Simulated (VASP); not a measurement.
A run of VASP 6.6.1:

INCAR

```
PREC     = Accurate       # precision mode
ENCUT    = 520            # plane-wave cutoff, eV
EDIFF    = 1E-6           # SCF threshold, eV
ISMEAR   = 0              # smearing method
SIGMA    = 0.05           # smearing width, eV
LREAL    = False          # projectors in reciprocal space
LASPH    = True           # aspherical terms in the spheres
NELM     = 60             # most SCF steps
ALGO     = Normal         # electronic algorithm
ISIF     = 2              # what is computed and relaxed
LWAVE    = False          # write WAVECAR
LCHARG   = True           # write CHGCAR
GGA      = PE             # functional
LELF     = True           # ELF
LVHAR    = True         
NBANDS   = 35             # bands
```

KPOINTS

```
regular mesh
0
Gamma
  12 12 2
```

POSCAR

```
WSe2
1.0
    3.2899984505      0.0000000000      0.0000000000
   -1.6449992252      2.8492222365      0.0000000000
    0.0000000000      0.0000000000     12.9700000000
W Se
2 4
Direct
    0.3333333333      0.6666666667      0.2500000000
    0.6666666667      0.3333333333      0.7500000000
    0.3742106537      0.5549877504      0.6210000000
    0.6666666667      0.3333333333      0.1210000000
    0.3333333333      0.6666666667      0.8790000000
    0.6666666667      0.3333333333      0.3790000000
```

Potentials or basis: VASP PAW PBE potentials, release 64 (W_sv, Se).

The run is started by

```sh
$ cat potpaw_PBE.64/W_sv/POTCAR potpaw_PBE.64/Se/POTCAR > POTCAR
$ mpirun -np 1 vasp_std > vasp.out
```

Hardware: 1 thread of Intel(R) Xeon(R) Platinum 8259CL CPU @ 2.50GHz (Skylake/Cascade Lake), with other jobs on the host.

**Question.** How long does it take, and how much memory?

**Answer.** It took 6.9 min on 1 thread of Intel(R) Xeon(R) Platinum 8259CL CPU @ 2.50GHz (Skylake/Cascade Lake) (shared host), peak memory 0.59 GiB. Counts: scf iterations 15, k points 148.
